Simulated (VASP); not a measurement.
# Ti3Al (P-6m2) in VASP: single point with PBEsol

Aim: the single point of Ti3Al with PBEsol.

Everything below comes from runs of VASP 6.6.1. Logs are shortened: lines on timing, memory, paths and dates and some standing lists are left out, and cuts for length are marked.

### 1 The cell of the first run

The structure is hexagonal, space group P-6m2 (No. 187). The conventional cell has a = 2.895 Å, b = 2.895 Å, c = 9.138 Å, α = 90.00°, β = 90.00°, γ = 120.00°. Within 3.7 Å of Ti (site symmetry -6m2) lie 12 Ti at 2.82 to 2.90 Å. Within 3.7 Å of Ti (site symmetry 3m) lie 9 Ti at 2.82 to 2.90 Å and 3 Al at 2.84 Å. Within 3.7 Å of Al (site symmetry -6m2) lie 6 Ti at 2.84 Å and 6 Al at 2.90 Å.

### 2 Single point, PBEsol

Contents of INCAR:

```
SYSTEM = Ti3Al
ALGO = Normal
EDIFF = 1E-6
ENCUT = 520
GGA = PS
ISIF = 2
ISMEAR = 0
LASPH = .True.
LCHARG = .False.
LREAL = .False.
LWAVE = .False.
NBANDS = 28
NELM = 60
PREC = Accurate
SIGMA = 0.15
```

Contents of KPOINTS:

```
k-points
0
Gamma
  15 15 6
  0 0 0
```

Contents of POSCAR:

```
Ti3Al
1.0
    2.8954756449      0.0000000000      0.0000000000
   -1.4477378224      2.5075554645      0.0000000000
    0.0000000000      0.0000000000      9.1383350122
Ti Al
3 1
Direct
    0.6666666667      0.3333333333      0.0000000000
    0.3333333333      0.6666666667      0.7511732072
    0.3333333333      0.6666666667      0.2488267928
    0.6666666667      0.3333333333      0.5000000000
```

Potentials or basis: VASP PAW PBE potentials, release 64 (Ti_sv, Al).

Command:

```
$ cat potpaw_PBE.64/Ti_sv/POTCAR potpaw_PBE.64/Al/POTCAR > POTCAR
$ mpirun -np 1 vasp_std > vasp.out
```

OUTCAR:

```text
SYSTEM = Ti3Al
   EDIFF = 1E-6
   ENCUT = 520
   GGA = PS
   ISIF = 2
   ISMEAR = 0
   LASPH = .True.
   LREAL = .False.
   NELM = 60
   PREC = Accurate

 ion  position               nearest neighbor table
   1  0.667  0.333  0.000-   2 2.82   3 2.82   2 2.82   3 2.82   2 2.82   3 2.82
   2  0.333  0.667  0.751-   1 2.82   1 2.82   1 2.82   4 2.84   4 2.84   4 2.84
   3  0.333  0.667  0.249-   1 2.82   1 2.82   1 2.82   4 2.84   4 2.84   4 2.84
   4  0.667  0.333  0.500-   2 2.84   3 2.84   2 2.84   3 2.84   2 2.84   3 2.84

  LATTYP: Found a hexagonal cell.
 ALAT       =     2.8954756449
 C/A-ratio  =     3.1560738659

  Lattice vectors:

 A1 = (   2.8954756449,   0.0000000000,   0.0000000000)
 A2 = (  -1.4477378224,   2.5075554645,   0.0000000000)
 A3 = (   0.0000000000,   0.0000000000,   9.1383350122)

Analysis of symmetry for initial positions (statically):
=====================================================================
 Subroutine PRICEL returns:
 Original cell was already a primitive cell.

 Routine SETGRP: Setting up the symmetry group for a
 hexagonal supercell.

 Subroutine GETGRP returns: Found 12 space group operations
 (whereof 12 operations were pure point group operations)
 out of a pool of 24 trial point group operations.

The static configuration has the point symmetry D_3h.

Analysis of symmetry for dynamics (positions and initial velocities):
=====================================================================
 Subroutine PRICEL returns:
 Original cell was already a primitive cell.

 Routine SETGRP: Setting up the symmetry group for a
 hexagonal supercell.

 Subroutine GETGRP returns: Found 12 space group operations
 (whereof 12 operations were pure point group operations)
 out of a pool of 24 trial point group operations.

The dynamic configuration has the point symmetry D_3h.

 Subroutine INISYM returns: Found 12 space group operations
 (whereof 12 operations are pure point group operations),
 and found     1 'primitive' translations

----------------------------------------------------------------------------------------

                                     Primitive cell

  volume of cell :      66.3495

  direct lattice vectors                    reciprocal lattice vectors
     2.895475645  0.000000000  0.000000000     0.345366400  0.199397384  0.000000000
    -1.447737822  2.507555465  0.000000000     0.000000000  0.398794768  0.000000000
     0.000000000  0.000000000  9.138335012     0.000000000  0.000000000  0.109429125

  length of vectors
[... 89 lines left out ...]
   NSW    =      0    number of steps for IOM
   IBRION =     -1    ionic relax: 0-MD 1-quasi-New 2-CG
   NFREE  =      0    steps in history (QN), initial steepest desc. (CG)
   ISIF   =      2    stress and relaxation
   ISYM   =      2    0-nonsym 1-usesym 2-fastsym
   POTIM  = 0.5000    time-step for ionic-motion
   TEBEG  =    0.0;   TEEND  =   0.0 temperature during run
   PSTRESS=    0.0 pullay stress
   NELECT =      39.0000    total number of electrons
   NUPDOWN=      -1.0000    fix difference up-down
   EMIN   =  10.00;   EMAX   =-10.00  energy-range for DOS
   EFERMI =   0.00;   METHOD = LEGACY
   ISMEAR =     0;   SIGMA  =   0.15  broadening in eV -4-tet -1-fermi 0-gaus
   EFERMI_NEDOS =   21; number of points for ismear=-14 and -15
   IALGO  =     38    algorithm
   IMIX   =      4    mixing-type and parameters
     AMIX     =   0.40;   BMIX     =  1.00
     AMIX_MAG =   1.60;   BMIX_MAG =  1.00
  volume/ion in A,a.u.               =      16.59       111.94
  Fermi-wavevector in a.u.,A,eV,Ry     =   1.371357  2.591489 25.587388  1.880620
  Thomas-Fermi vector in A             =   2.497061
   LORBIT       =      0    0 simple, 1 ext, 2 COOP (PROOUT), +10 PAW based schemes
   GGA     = PS    functional components
   LHFCALC =     F    Hartree Fock is set to
   AEXX    =    0.0000 exact exchange contribution
   IVDW    =     0    specifies the selected vdW correction
   LEPSILON=     F    determine dielectric tensor
   LRPA    =     F    only Hartree local field effects (RPA)
 non-spin polarized calculation
 Gauss-broadening in eV      SIGMA  =   0.15
  energy-cutoff  :      520.00
  volume of cell :       66.35
 maximum number of plane-waves:      1828
 NGX is ok and might be reduce to    24

 number of electron      38.9999993 magnetization

 Free energy of the ion-electron system (eV)
  ---------------------------------------------------
  ext. energy  EPLUGINS =         0.00000000
  ---------------------------------------------------
  free energy    TOTEN  =       -29.64168280 eV

  energy without entropy =      -29.59999152  energy(sigma->0) =      -29.62083716

 E-fermi :   8.2014     XC(G=0): -11.4563

 val. band max:        8.1915390586   @ k =   0.2667   0.1333   0.0000
 cond. band min:       8.2027993753   @ k =   0.2667   0.2667   0.0000
 fundamental gap:      0.0112603166
 Fermi energy:         8.2014221016

 k-point     1 :       0.0000    0.0000    0.0000
  band No.  band energies     occupation
      1     -48.2295      2.00000
      2     -48.1727      2.00000
      3     -48.1049      2.00000
      4     -24.8824      2.00000
      5     -24.6013      2.00000
      6     -24.2761      2.00000
[... 733 lines left out ...]
     27      11.0807      0.00000
     28      11.7229      0.00000

 [... further k-points ...]

------------------------ aborting loop because EDIFF is reached ----------------------------------------

  FORCE on cell =-STRESS in cart. coord.  units (eV):
  Direction    XX          YY          ZZ          XY          YZ          ZX
  --------------------------------------------------------------------------------------
  -------------------------------------------------------------------------------------
  Total       -0.0681921     -0.0681921     -0.0344256     -0.0000000      0.0000000      0.0000000
  in kB       -1.6466729     -1.6466729     -0.8312945     -0.0000000      0.0000000      0.0000000
  external PRESSURE =      -1.3748801 kB  Pullay stress =       0.0000000 kB

 VOLUME and BASIS-vectors are now :
 -----------------------------------------------------------------------------
  energy-cutoff  :      520.00
  volume of cell :       66.35
      direct lattice vectors                 reciprocal lattice vectors
     2.895475645  0.000000000  0.000000000     0.345366400  0.199397384  0.000000000
    -1.447737822  2.507555465  0.000000000     0.000000000  0.398794768  0.000000000
     0.000000000  0.000000000  9.138335012     0.000000000  0.000000000  0.109429125

 POSITION                                       TOTAL-FORCE (eV/Angst)
 -----------------------------------------------------------------------------------
      1.44774      0.83585      0.00000        -0.000000     -0.000000      0.000000
     -0.00000      1.67170      6.86447        -0.000000      0.000000      0.013245
     -0.00000      1.67170      2.27386         0.000000      0.000000     -0.013245
      1.44774      0.83585      4.56917         0.000000      0.000000      0.000000
 -----------------------------------------------------------------------------------
    total drift:                                0.000000     -0.000000      0.000000

  FREE ENERGIE OF THE ION-ELECTRON SYSTEM (eV)
  ---------------------------------------------------
  free  energy   TOTEN  =       -29.6416828007 eV

  energy  without entropy=      -29.5999915178  energy(sigma->0) =      -29.62083716
```

stdout:

```text
POSCAR found type information on POSCAR TiAl
 POSCAR found :  2 types and       4 ions
 scaLAPACK will be used
 -----------------------------------------------------------------------------
|                                                                             |
|                                                                             |
|     You enforced a specific xc type in the INCAR file but a different       |
|     I HOPE YOU KNOW WHAT YOU ARE DOING!                                     |
|                                                                             |
 -----------------------------------------------------------------------------

 LDA part: xc-table for (Slater+PW92), standard interpolation
 POSCAR, INCAR and KPOINTS ok, starting setup
 FFT: planning ... GRIDC
 FFT: planning ... GRID_SOFT
 FFT: planning ... GRID
 WAVECAR not read
 entering main loop
```

Run time: 4.7 min. Hardware: 1 thread of Intel Xeon Platinum 8488C (Sapphire Rapids), shared host; peak memory 0.3 GiB.

What came out:

| Quantity | Value |
| --- | --- |
| Free energy | -29.6417 eV |
| Pressure | -0.1 GPa |
| Largest force | 0.013 eV/Å |
| Band gap on the k mesh | zero (an odd number of electrons rules out a gap without spin polarisation) |

Forces on the atoms (eV/Å):
```
Ti   0.000  0.000  0.000
Ti   0.000  0.000  0.013
Ti   0.000  0.000 -0.013
Al   0.000  0.000  0.000
```

Levels at points of the mesh, in eV from the Fermi level:
```csv
k point,band 17,band 18,band 19,band 20,band 21,band 22,band 23,band 24
"(0.00, 0.00, 0.00)",-0.77,0.55,0.77,0.85,0.85,0.95,0.95,1.27
"(0.00, 0.00, 0.50)",-1.04,0.49,0.81,0.86,0.86,0.94,0.94,1.28
```

Caveat: the PAW data sets were made with another functional, which shifts forces and pressure a little.
